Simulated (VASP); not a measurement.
Here is a VASP 6.6.1 calculation.

The input INCAR:

```
PREC = Accurate
ENCUT = 600
EDIFF = 1E-6
ISMEAR = -1
SIGMA = 0.0128
LREAL = F
LASPH = T
NELM = 120
ALGO = Normal
ISIF = 2
LWAVE = F
LCHARG = F
GGA = PE
NBANDS = 35
GGA_COMPAT = F
```

The input KPOINTS:

```
Automatic mesh
0
Gamma
  9 9 9
```

File POSCAR:

```
LuBe
1.0
    4.0938870000      0.0000000000      0.0000000000
    2.0469440000     -4.8804540000      0.0000000000
    0.0000000000      0.0000000000     -3.6546460000
Lu Be
2 2
Direct
    0.1320000000      0.7360000000      0.7500000000
    0.8680000000      0.2640000000      0.2500000000
    0.4220000000      0.1560000000      0.7500000000
    0.5780000000      0.8440000000      0.2500000000
```

Potentials or basis: VASP PAW PBE potentials, release 64 (Lu, Be).

Launch:

```sh
$ cat potpaw_PBE.64/Lu/POTCAR potpaw_PBE.64/Be/POTCAR > POTCAR
$ mpirun -np 1 vasp_std > vasp.out
```

(1) Predict the band gap on the k mesh.

(2) Estimate the largest force.

(3) Predict the pressure.

Answers

(1) zero (bands 27 and 28 overlap by 1.12 eV).

(2) 0.962 eV/Å.

(3) 4.6 GPa.

Caveat: the cell stands under pressure; spin-orbit coupling is left out, which moves the levels of the heavy elements.

Cost: the PBE single point behind this (4 atoms in its input) took 5.1 min (wall time) on one MPI rank of Intel Xeon 8481C. The host was shared with other jobs, which can slow a run.
